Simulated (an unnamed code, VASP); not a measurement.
**One calculation of NaMgBr3, two programs**

File INCAR:

```
SYSTEM = NaMgBr3
  PREC = Accurate
  ENCUT = 520
  EDIFF = 1E-6
  ISMEAR = 0
  SIGMA = 0.01
  LREAL = .False.
  LASPH = .True.
  NELM = 80
  ALGO = Normal
  ISIF = 2
  LWAVE = .False.
  LCHARG = .True.
  GGA = PE
  LELF = .True.
  LVHAR = .True.
  NBANDS = 23
```

KPOINTS

```
regular mesh
0
Gamma
  4 4 4
  0 0 0
```

File POSCAR:

```
NaMgBr3
1.0
    5.3665698203      0.0000000000      0.0000000000
    0.0000000000      5.3665698203      0.0000000000
    0.0000000000      0.0000000000      5.3665698203
Na Mg Br
1 1 3
Direct
    0.0000000000      0.0000000000      0.0000000000
    0.5000000000      0.5000000000      0.5000000000
    0.5000000000      0.5000000000      0.0000000000
    0.5000000000      0.0000000000      0.5000000000
    0.0000000000      0.5000000000      0.5000000000
```

Input for the unnamed code:

```yaml
crystal:
  lattice:
    - [5.3665698203, 0.0, 0.0]
    - [0.0, 5.3665698203, 0.0]
    - [0.0, 0.0, 5.3665698203]
  atoms:
    - { symbol: Na, position: [0.0, 0.0, 0.0] }
    - { symbol: Mg, position: [0.5, 0.5, 0.5] }
    - { symbol: Br, position: [0.5, 0.5, 0.0] }
    - { symbol: Br, position: [0.5, 0.0, 0.5] }
    - { symbol: Br, position: [0.0, 0.5, 0.5] }
kpoints:
  mp_grid: { grid: [4, 4, 4] }
hamiltonian:
  xc: pbe
scf:
  occupations: { method: fixed }
  n_extra_bands: 5
output:
  forces: true
  stress: true
  eigenvalues: true
```

Alike in both runs: task single point; functional PBE; k mesh 4 × 4 × 4; no spin polarisation.

```csv
,VASP,unnamed code
version,VASP 6.6.1,unnamed code
potentials or method,"VASP PAW PBE potentials, release 64 (Na_pv, Mg, Br)","plane waves, PAW"
plane-wave cutoff (eV),520,420
occupations,"gaussian, width 0.01 eV",fixed
valence electrons in the cell,30,40
```

|  | VASP | unnamed code | unnamed code less VASP |
| --- | --- | --- | --- |
| gap on the k mesh at the Fermi level (eV) | 2.61 | 2.64 | +0.021 |
| pressure (GPa) | -0.8 | -0.7 | +0.06 |

VASP's potentials hold 30 valence electrons a cell and the unnamed code's 40, so a difference there can come from the potentials and not from the codes.

How long it took:

- unnamed code: 1.4 s of wall time on 2 threads of an Arm Neoverse V1, started by `dft run input.yaml --threads 2 --pin off --max-ram 3686MiB --backend cpu --events-out ev --progress --plain --runs-dir out`.

Each run was timed once on a host shared with other jobs, which can slow it. A run may also have computed things that aren't shown. The unnamed code was a development build. These times show the scale of the cost.
